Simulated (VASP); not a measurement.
**Pb: elastic constants with LDA**

Pb:

```
CELL_PARAMETERS angstrom
0.00000 2.47502 2.47502
2.47502 0.00000 2.47502
2.47502 2.47502 0.00000
ATOMIC_POSITIONS crystal
Pb 0.00000 0.00000 0.00000
```

- Program: VASP 6.6.1
- Task: elastic constants
- Functional: LDA
- Potentials or basis: VASP PAW LDA potentials, release 64 (Pb_d)
- Cutoff: 600 eV
- k mesh: 8 × 8 × 8
- Occupations: fermi-dirac, width 0.05 eV
- Spin: no spin polarisation
- Dipole correction: no
- Ions in elastic constants: relaxed
- Further INCAR settings: ALGO = Normal; EDIFF = 1e-08; IBRION = 6; POTIM = 0.015; NSW = 1; ISIF = 3

The elastic constants C11, C12, C44 are 62, 37, 26 GPa and the voigt bulk modulus is 45 GPa.

Elastic tensor in Voigt notation (GPa, in the Cartesian axes of the cell as first typed):
```
62 37 37  0  0  0
37 62 37  0  0  0
37 37 62  0  0  0
 0  0  0 26  0  0
 0  0  0  0 26  0
 0  0  0  0  0 26
```

Clamped-ion elastic tensor (GPa):
```
62 37 37  0  0  0
37 62 37  0  0  0
37 37 62  0  0  0
 0  0  0 26  0  0
 0  0  0  0 26  0
 0  0  0  0  0 26
```

Wall time 7.1 min on 1 thread of Intel(R) Xeon(R) Platinum 8259CL CPU @ 2.50GHz (Skylake/Cascade Lake), on a shared host, peak memory 0.23 GiB.

Note on the elastic constants: the cell is under a tension of 1.7 GPa (a pressure of −1.7 GPa), the mean of the first three numbers on OUTCAR's first "in kB" line. With IBRION = 6, VASP's tables follow a convention in which the nine constants of the upper-left block (C11, C12, …, C33) lack the cell's pressure, while stability, moduli and sound speeds follow from the slopes of stress against strain, which include it. So 1.7 GPa was taken from those nine, and the others, such as C44, are unchanged. That makes C11 62 GPa in place of 64, and the Voigt bulk modulus 45 GPa in place of 47.

Caveat: the cell is under stress, which shifts elastic constants.
